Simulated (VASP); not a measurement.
Write the native input for VASP 6.6.1 that does the following.

```yaml
Task: relaxation of cell and atoms
Functional: PBEsol
Potentials_or_basis: VASP PAW PBE potentials, release 64 (In_d, As)
Cutoff: 500 eV
k_mesh: 10 × 10 × 10
Occupations: gaussian, width 0.1 eV
Spin: no spin polarisation
Target_pressure: 1e-06 GPa
Dipole_correction: no
Further_INCAR_settings: ALGO = Normal; EDIFF = 1e-07; IBRION = 2; EDIFFG = -0.004; NSW = 70; ISIF = 3
```

The structure of InAs lies in POSCAR:

```
InAs
1.0
    0.0000000000      3.0437634602      3.0437634602
    3.0437634602      0.0000000000      3.0437634602
    3.0437634602      3.0437634602      0.0000000000
In As
1 1
Direct
    0.0000000000      0.0000000000      0.0000000000
    0.2500000000      0.2500000000      0.2500000000
```

One way to write it, as run:

INCAR

```
SYSTEM = InAs
PREC = Accurate ; ENCUT = 500
EDIFF = 1E-7 ; ISMEAR = 0
SIGMA = 0.1 ; LREAL = .False.
LASPH = .True. ; NELM = 120
ALGO = Normal ; ISIF = 3
LWAVE = .False. ; LCHARG = .False.
GGA = PS ; IBRION = 2
NSW = 70 ; EDIFFG = -0.004
PSTRESS = 9.999999999999999e-06 ; GGA_COMPAT = .False.
NELMIN = 4
```

KPOINTS

```
Automatic mesh
0
Gamma
  10 10 10
  0 0 0
```

Potentials or basis: VASP PAW PBE potentials, release 64 (In_d, As).

Command:

```console
$ cat potpaw_PBE.64/In_d/POTCAR potpaw_PBE.64/As/POTCAR > POTCAR
$ mpirun -np 1 vasp_std > vasp.out
```

It gave:

```yaml
Relaxed_volume: 28.24 Å³/atom
Relaxed_cell: a = 4.307 Å, b = 4.307 Å, c = 4.307 Å, α = 60.00°, β = 60.00°, γ = 60.00°
Space_group_after_relaxing_to_0.1_Å: F-43m (No. 216)
Energy_change_on_relaxing_the_run_minimises_the_enthalpy: -0.0 meV/atom
Ionic_steps: 3
Pressure_after_relaxing: 0.0 GPa
Band_gap_on_the_k_mesh: zero (filled and empty bands touch)
```

Caveat: the cell is relaxed towards a set pressure, so the run minimises the enthalpy, not the energy; semilocal functionals underestimate gaps, and a narrow one can read as zero; the PAW data sets were made with another functional, which shifts forces and pressure a little; spin-orbit coupling is left out, which moves the levels of the heavy elements.

Run time: 47 s on 1 thread of Intel(R) Xeon(R) Processor (Emerald Rapids), on a shared host, peak memory 0.2 GiB.
